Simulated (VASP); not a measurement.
# ZnSe (F-43m) in VASP: notebook

The runs below take ZnSe through single point, with PBE.

Program: VASP 6.6.1. These are calculated values, not measurements. Logs are shortened: lines on timing, memory, paths and dates and some standing lists are left out, and cuts for length are marked.

**1. The cell of the first run**

Symmetry: F-43m, No. 216, cubic system. The conventional cell has a = 5.668 Å, b = 5.668 Å, c = 5.668 Å, α = 90.00°, β = 90.00°, γ = 90.00°. Zn (site symmetry -43m) has 4 Se at 2.45 Å within 3.2 Å. Within 3.2 Å of Se (site symmetry -43m) lie 4 Zn at 2.45 Å.

**2. Single point, PBE**

The input, INCAR:

```
PREC     = Accurate       # precision mode
ENCUT    = 500            # plane-wave cutoff, eV
EDIFF    = 1E-6           # SCF threshold, eV
ISMEAR   = 0              # smearing method
SIGMA    = 0.02           # smearing width, eV
LREAL    = F              # projectors in reciprocal space
LASPH    = T              # aspherical terms in the spheres
NELM     = 120            # most SCF steps
ALGO     = Normal         # electronic algorithm
ISIF     = 2              # what is computed and relaxed
LWAVE    = F              # write WAVECAR
LCHARG   = F              # write CHGCAR
GGA      = PE             # functional
NBANDS   = 16             # bands
GGA_COMPAT= F
```

The input, KPOINTS:

```
regular mesh
0
Gamma
  6 6 6
```

The input, POSCAR:

```
ZnSe
1.0
    0.0000000000      2.8338000000      2.8338000000
    2.8338000000      0.0000000000      2.8338000000
    2.8338000000      2.8338000000      0.0000000000
Zn Se
1 1
Direct
    0.0000000000      0.0000000000      0.0000000000
    0.2500000000      0.2500000000      0.2500000000
```

Potentials or basis: VASP PAW PBE potentials, release 64 (Zn, Se).

The run is started by

```bash
$ cat potpaw_PBE.64/Zn/POTCAR potpaw_PBE.64/Se/POTCAR > POTCAR
$ mpirun -np 1 vasp_std > vasp.out
```

OUTCAR:

```text
PREC = Accurate
   ENCUT = 500
   EDIFF = 1E-6
   ISMEAR = 0
   LREAL = F
   LASPH = T
   NELM = 120
   ISIF = 2
   GGA = PE

 ion  position               nearest neighbor table
   1  0.000  0.000  0.000-   2 2.45   2 2.45   2 2.45   2 2.45
   2  0.250  0.250  0.250-   1 2.45   1 2.45   1 2.45   1 2.45

  LATTYP: Found a face centered cubic cell.
 ALAT       =     5.6676000000

  Lattice vectors:

 A1 = (   0.0000000000,   2.8338000000,   2.8338000000)
 A2 = (   2.8338000000,   0.0000000000,   2.8338000000)
 A3 = (   2.8338000000,   2.8338000000,   0.0000000000)

Analysis of symmetry for initial positions (statically):
=====================================================================
 Subroutine PRICEL returns:
 Original cell was already a primitive cell.

 Routine SETGRP: Setting up the symmetry group for a
 face centered cubic supercell.

 Subroutine GETGRP returns: Found 24 space group operations
 (whereof 24 operations were pure point group operations)
 out of a pool of 48 trial point group operations.

The static configuration has the point symmetry T_d .

Analysis of symmetry for dynamics (positions and initial velocities):
=====================================================================
 Subroutine PRICEL returns:
 Original cell was already a primitive cell.

 Routine SETGRP: Setting up the symmetry group for a
 face centered cubic supercell.

 Subroutine GETGRP returns: Found 24 space group operations
 (whereof 24 operations were pure point group operations)
 out of a pool of 48 trial point group operations.

The dynamic configuration has the point symmetry T_d .

 Subroutine INISYM returns: Found 24 space group operations
 (whereof 24 operations are pure point group operations),
 and found     1 'primitive' translations

----------------------------------------------------------------------------------------

                                     Primitive cell

  volume of cell :      45.5132

  direct lattice vectors                    reciprocal lattice vectors
     0.000000000  2.833800000  2.833800000    -0.176441527  0.176441527  0.176441527
     2.833800000  0.000000000  2.833800000     0.176441527 -0.176441527  0.176441527
     2.833800000  2.833800000  0.000000000     0.176441527  0.176441527 -0.176441527

  length of vectors
     4.007598393  4.007598393  4.007598393     0.305605690  0.305605690  0.305605690

  position of ions in fractional coordinates (direct lattice)
     0.000000000  0.000000000  0.000000000
     0.250000000  0.250000000  0.250000000

  ion indices of the primitive-cell ions
   primitive index   ion index
                 1           1
                 2           2

----------------------------------------------------------------------------------------

 KPOINTS: regular mesh

Automatic generation of k-mesh.
 Grid dimensions read from file:
 generate k-points for:    6    6    6

 Generating k-lattice:

  Cartesian coordinates                     Fractional coordinates (reciprocal lattice)
    -0.029406921  0.029406921  0.029406921     0.166666667  0.000000000  0.000000000
     0.029406921 -0.029406921  0.029406921     0.000000000  0.166666667  0.000000000
     0.029406921  0.029406921 -0.029406921     0.000000000  0.000000000  0.166666667

  Length of vectors
     0.050934282  0.050934282  0.050934282

  Shift w.r.t. Gamma in fractional coordinates (k-lattice)
     0.000000000  0.000000000  0.000000000

 Subroutine IBZKPT returns following result:
 ===========================================

 Found     16 irreducible k-points:

 Following reciprocal coordinates:
            Coordinates               Weight
  0.000000  0.000000  0.000000      1.000000
  0.166667  0.000000  0.000000      8.000000
  0.333333  0.000000  0.000000      8.000000
  0.500000  0.000000  0.000000      4.000000
  0.166667  0.166667  0.000000      6.000000
  0.333333  0.166667  0.000000     24.000000
[... 8 lines left out ...]
 -0.333333  0.333333  0.166667     24.000000
 -0.333333  0.500000  0.166667     12.000000
   k-points           NKPTS =     16   k-points in BZ     NKDIM =     16   number of bands    NBANDS=     16
   number of dos      NEDOS =    301   number of ions     NIONS =      2
   total plane-waves  NPLWV =  27000
   dimension x,y,z NGX =    30 NGY =   30 NGZ =   30
   dimension x,y,z NGXF=    60 NGYF=   60 NGZF=   60
   ions per type =               1   1
   NGX,Y,Z   is equivalent  to a cutoff of  12.44, 12.44, 12.44 a.u.
   NGXF,Y,Z  is equivalent  to a cutoff of  24.89, 24.89, 24.89 a.u.
 SYSTEM =  unknown system
   PREC   = accura    normal or accurate (medium, high low for compatibility)
   ISTART =      0    job   : 0-new  1-cont  2-samecut
   ICHARG =      2    charge: 1-file 2-atom 10-const
   ISPIN  =      1    spin polarized calculation?
   LNONCOLLINEAR =      F non collinear calculations
   LSORBIT =      F    spin-orbit coupling
   LASPH  =      T    aspherical Exc in radial PAW
   ENCUT  =  500.0 eV  36.75 Ry    6.06 a.u.   7.31  7.31  7.31*2*pi/ulx,y,z
   NELM   =    120;   NELMIN=  2; NELMDL= -5     # of ELM steps
   EDIFF  = 0.1E-05   stopping-criterion for ELM
   LREAL  =      F    real-space projection
   EDIFFG = 0.1E-04   stopping-criterion for IOM
   NSW    =      0    number of steps for IOM
   IBRION =     -1    ionic relax: 0-MD 1-quasi-New 2-CG
   NFREE  =      0    steps in history (QN), initial steepest desc. (CG)
   ISIF   =      2    stress and relaxation
   ISYM   =      2    0-nonsym 1-usesym 2-fastsym
   POTIM  = 0.5000    time-step for ionic-motion
   TEBEG  =    0.0;   TEEND  =   0.0 temperature during run
   PSTRESS=    0.0 pullay stress
   NELECT =      18.0000    total number of electrons
   NUPDOWN=      -1.0000    fix difference up-down
   EMIN   =  10.00;   EMAX   =-10.00  energy-range for DOS
   EFERMI =   0.00;   METHOD = LEGACY
   ISMEAR =     0;   SIGMA  =   0.02  broadening in eV -4-tet -1-fermi 0-gaus
   EFERMI_NEDOS =   21; number of points for ismear=-14 and -15
   IALGO  =     38    algorithm
   IMIX   =      4    mixing-type and parameters
     AMIX     =   0.40;   BMIX     =  1.00
     AMIX_MAG =   1.60;   BMIX_MAG =  1.00
  volume/ion in A,a.u.               =      22.76       153.57
  Fermi-wavevector in a.u.,A,eV,Ry     =   1.201673  2.270834 19.647073  1.444019
  Thomas-Fermi vector in A             =   2.337476
   LORBIT       =      0    0 simple, 1 ext, 2 COOP (PROOUT), +10 PAW based schemes
   GGA     = PE    functional components
   LHFCALC =     F    Hartree Fock is set to
   AEXX    =    0.0000 exact exchange contribution
   IVDW    =     0    specifies the selected vdW correction
   LEPSILON=     F    determine dielectric tensor
   LRPA    =     F    only Hartree local field effects (RPA)
 non-spin polarized calculation
 Gauss-broadening in eV      SIGMA  =   0.02
  energy-cutoff  :      500.00
  volume of cell :       45.51
 maximum number of plane-waves:      1173
 NGX is ok and might be reduce to    30

 number of electron      18.0000012 magnetization

 Free energy of the ion-electron system (eV)
  ---------------------------------------------------
  ext. energy  EPLUGINS =         0.00000000
  ---------------------------------------------------
  free energy    TOTEN  =        -6.01480116 eV

  energy without entropy =       -6.01480116  energy(sigma->0) =       -6.01480116

 E-fermi :   1.7516     XC(G=0):  -9.3201

 val. band max:        1.6166956750   @ k =   0.0000   0.0000   0.0000
 cond. band min:       2.9054802353   @ k =   0.0000   0.0000   0.0000
 fundamental gap:      1.2887845603
 Fermi energy:         1.7515515821

 k-point     1 :       0.0000    0.0000    0.0000
  band No.  band energies     occupation
      1     -11.6419      2.00000
      2      -4.9327      2.00000
      3      -4.9327      2.00000
      4      -4.9327      2.00000
      5      -4.5632      2.00000
      6      -4.5632      2.00000
[... 8 lines left out ...]
     15      13.0751      0.00000
     16      13.0751      0.00000

 k-point     2 :       0.1667    0.0000    0.0000
  band No.  band energies     occupation
      1     -11.4675      2.00000
      2      -4.9163      2.00000
      3      -4.9061      2.00000
      4      -4.9061      2.00000
      5      -4.5650      2.00000
      6      -4.5650      2.00000
[... 8 lines left out ...]
     15      12.0765      0.00000
     16      12.6357      0.00000

 k-point     3 :       0.3333    0.0000    0.0000
  band No.  band energies     occupation
      1     -11.0759      2.00000
      2      -4.8614      2.00000
      3      -4.8614      2.00000
      4      -4.7621      2.00000
      5      -4.5567      2.00000
      6      -4.5567      2.00000
[... 8 lines left out ...]
     15      12.6673      0.00000
     16      12.6673      0.00000

 k-point     4 :       0.5000    0.0000    0.0000
  band No.  band energies     occupation
      1     -10.8524      2.00000
      2      -4.8451      2.00000
      3      -4.8451      2.00000
      4      -4.5448      2.00000
      5      -4.5448      2.00000
      6      -4.4045      2.00000
[... 8 lines left out ...]
     15      14.7216      0.00000
     16      14.7216      0.00000

 k-point     5 :       0.1667    0.1667    0.0000
  band No.  band energies     occupation
      1     -11.4091      2.00000
      2      -4.9442      2.00000
      3      -4.8804      2.00000
      4      -4.8804      2.00000
      5      -4.5814      2.00000
      6      -4.5511      2.00000
[... 8 lines left out ...]
     15      13.4653      0.00000
     16      13.6413      0.00000

 k-point     6 :       0.3333    0.1667    0.0000
  band No.  band energies     occupation
      1     -11.0862      2.00000
      2      -4.8984      2.00000
      3      -4.8274      2.00000
      4      -4.8057      2.00000
      5      -4.5746      2.00000
      6      -4.5410      2.00000
[... 8 lines left out ...]
     15      13.8145      0.00000
     16      14.1857      0.00000

 k-point     7 :       0.5000    0.1667    0.0000
  band No.  band energies     occupation
      1     -10.7918      2.00000
      2      -4.8438      2.00000
      3      -4.8049      2.00000
      4      -4.6151      2.00000
      5      -4.5412      2.00000
      6      -4.4259      2.00000
[... 8 lines left out ...]
     15      14.4123      0.00000
     16      14.7661      0.00000

 k-point     8 :      -0.3333    0.1667    0.0000
  band No.  band energies     occupation
      1     -10.8670      2.00000
      2      -4.8379      2.00000
      3      -4.8238      2.00000
      4      -4.6389      2.00000
      5      -4.5668      2.00000
      6      -4.5084      2.00000
[... 8 lines left out ...]
     15      13.3159      0.00000
     16      14.7945      0.00000

 k-point     9 :      -0.1667    0.1667    0.0000
  band No.  band energies     occupation
      1     -11.2174      2.00000
      2      -4.8745      2.00000
      3      -4.8738      2.00000
      4      -4.8543      2.00000
      5      -4.5782      2.00000
      6      -4.5475      2.00000
[... 8 lines left out ...]
     15      12.8465      0.00000
     16      14.2877      0.00000

 k-point    10 :       0.3333    0.3333    0.0000
  band No.  band energies     occupation
      1     -10.8847      2.00000
      2      -4.9258      2.00000
      3      -4.7557      2.00000
      4      -4.7557      2.00000
      5      -4.5610      2.00000
      6      -4.5270      2.00000
[... 8 lines left out ...]
     15      14.5622      0.00000
     16      16.8764      0.00000

 k-point    11 :       0.5000    0.3333    0.0000
  band No.  band energies     occupation
      1     -10.6581      2.00000
      2      -4.8672      2.00000
      3      -4.7210      2.00000
      4      -4.6861      2.00000
      5      -4.5281      2.00000
      6      -4.4089      2.00000
[... 8 lines left out ...]
     15      15.1016      0.00000
     16      15.8955      0.00000

 k-point    12 :      -0.3333    0.3333    0.0000
  band No.  band energies     occupation
      1     -10.6513      2.00000
      2      -4.8343      2.00000
      3      -4.7526      2.00000
      4      -4.6051      2.00000
      5      -4.5552      2.00000
      6      -4.3336      2.00000
[... 8 lines left out ...]
     15      12.7718      0.00000
     16      17.2078      0.00000

 k-point    13 :       0.5000    0.5000    0.0000
  band No.  band energies     occupation
      1     -10.5841      2.00000
      2      -4.9007      2.00000
      3      -4.6798      2.00000
      4      -4.6798      2.00000
      5      -4.5149      2.00000
      6      -4.3840      2.00000
[... 8 lines left out ...]
     15      15.5462      0.00000
     16      16.0412      0.00000

 k-point    14 :       0.5000    0.3333    0.1667
  band No.  band energies     occupation
      1     -10.8040      2.00000
      2      -4.8402      2.00000
      3      -4.7942      2.00000
      4      -4.6932      2.00000
      5      -4.5469      2.00000
      6      -4.4967      2.00000
[... 8 lines left out ...]
     15      14.4988      0.00000
     16      15.9177      0.00000

 k-point    15 :      -0.3333    0.3333    0.1667
  band No.  band energies     occupation
      1     -10.6513      2.00000
      2      -4.8202      2.00000
      3      -4.7651      2.00000
      4      -4.5989      2.00000
      5      -4.5694      2.00000
      6      -4.3199      2.00000
[... 8 lines left out ...]
     15      14.6797      0.00000
     16      15.6341      0.00000

 k-point    16 :      -0.3333    0.5000    0.1667
  band No.  band energies     occupation
      1     -10.5804      2.00000
      2      -4.8351      2.00000
      3      -4.7163      2.00000
      4      -4.6437      2.00000
      5      -4.5489      2.00000
      6      -4.2923      2.00000
[... 8 lines left out ...]
     15      15.3723      0.00000
     16      15.7965      0.00000

------------------------ aborting loop because EDIFF is reached ----------------------------------------

  FORCE on cell =-STRESS in cart. coord.  units (eV):
  Direction    XX          YY          ZZ          XY          YZ          ZX
  --------------------------------------------------------------------------------------
  -------------------------------------------------------------------------------------
  Total        0.6713209      0.6713209      0.6713209     -0.0000000     -0.0000000      0.0000000
  in kB       23.6321480     23.6321480     23.6321480     -0.0000000     -0.0000000      0.0000000
  external PRESSURE =      23.6321480 kB  Pullay stress =       0.0000000 kB

 VOLUME and BASIS-vectors are now :
 -----------------------------------------------------------------------------
  energy-cutoff  :      500.00
  volume of cell :       45.51
      direct lattice vectors                 reciprocal lattice vectors
     0.000000000  2.833800000  2.833800000    -0.176441527  0.176441527  0.176441527
     2.833800000  0.000000000  2.833800000     0.176441527 -0.176441527  0.176441527
     2.833800000  2.833800000  0.000000000     0.176441527  0.176441527 -0.176441527

 POSITION                                       TOTAL-FORCE (eV/Angst)
 -----------------------------------------------------------------------------------
      0.00000      0.00000      0.00000        -0.000000      0.000000      0.000000
      1.41690      1.41690      1.41690         0.000000      0.000000     -0.000000
 -----------------------------------------------------------------------------------
    total drift:                               -0.000000     -0.000000     -0.000000

  FREE ENERGIE OF THE ION-ELECTRON SYSTEM (eV)
  ---------------------------------------------------
  free  energy   TOTEN  =        -6.0148011643 eV

  energy  without entropy=       -6.0148011643  energy(sigma->0) =       -6.01480116
```

Run time: 14 s. Hardware: 1 thread of Intel Xeon (Emerald Rapids), shared host; peak memory 0.17 GiB.

What came out:

* Free energy: -6.0148 eV
* Pressure: 2.4 GPa
* Band gap on the k mesh: 1.29 eV

**3. Single point, PBE**

The input, INCAR:

```
  PREC = Accurate
  ENCUT = 500
  EDIFF = 1E-6
  ISMEAR = 0
  SIGMA = 0.02
  LREAL = False
  LASPH = True
  NELM = 120
  ALGO = Normal
  ISIF = 2
  LWAVE = False
  LCHARG = True
  GGA = PE
  LELF = True
  LVHAR = True
  NBANDS = 16
  GGA_COMPAT = False
```

The input, KPOINTS:

```
Automatic mesh
0
Gamma
  4 4 4
```

POSCAR is that of step 2.

Potentials or basis: VASP PAW PBE potentials, release 64 (Zn, Se).

The run is started by

```bash
$ cat potpaw_PBE.64/Zn/POTCAR potpaw_PBE.64/Se/POTCAR > POTCAR
$ mpirun -np 1 vasp_std > vasp.out
```

Wall time 14 s (1 thread of Intel Xeon (Emerald Rapids), shared host); peak memory 0.16 GiB.

The run converged. Its results:

```yaml
Free_energy: -5.9530 eV
Pressure: 2.7 GPa
Band_gap_on_the_k_mesh: 1.28 eV
```

Levels at points of the mesh, in eV from the valence-band top:
```csv
k point,band 7,band 8,band 9,band 10,band 11,band 12
"(0.00, 0.00, 0.00)",0.00,0.00,0.00,1.28,5.78,5.78
"(0.50, 0.00, 0.00)",-5.24,-0.87,-0.87,2.53,6.36,6.36
"(0.50, 0.50, 0.00)",-4.77,-2.19,-2.19,2.96,3.44,10.74
```

Caveat: the k points lie up to 0.48 Å⁻¹ apart. PBE gaps usually lie below the measured ones, often by a third to a half.

(Continued in part 2 of 2.)
